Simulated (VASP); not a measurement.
The system is CaO.

```xyz
2
Lattice="0.0000 2.3976 2.3976 2.3976 0.0000 2.3976 2.3976 2.3976 0.0000" Properties=species:S:1:pos:R:3 pbc="T T T"
Ca    0.0000    0.0000    0.0000
O     2.3976    2.3976    2.3976
```

Base run:

```yaml
Program: VASP 6.6.1
Functional: PBE
Potentials_or_basis: VASP PAW PBE potentials, release 64 (Ca_sv, O)
Cutoff: 600 eV
k_mesh: 10 × 10 × 10
Occupations: gaussian, width 0.01 eV
Spin: no spin polarisation
```

Its results: band gap on the k mesh 3.63 eV (least direct gap 4.01 eV); pressure 2.9 GPa.

Question: The run is repeated on the same cell with these changes: functional from PBE to r2SCAN; cutoff from 600 eV to 660 eV; k mesh from 10 × 10 × 10 to 6 × 6 × 6. What comes out?

Answer: Band gap on the k mesh 4.19 eV (least direct gap 4.56 eV); pressure 0.9 GPa.

Several settings changed at once.

Caveats: the PAW data sets were made with another functional, which shifts forces and pressure a little (at least some runs).

A k mesh can miss the band edges.

Wall time of the runs with 2 atoms in the input: PBE single point, 9.8 s; r2SCAN single point, 19 s. They ran on one MPI rank of Intel Xeon 6975P-C (Granite Rapids). Launch command: `mpirun -np 1 vasp_std > vasp.out`. This isn't a like-for-like benchmark. The hosts were shared with other jobs.
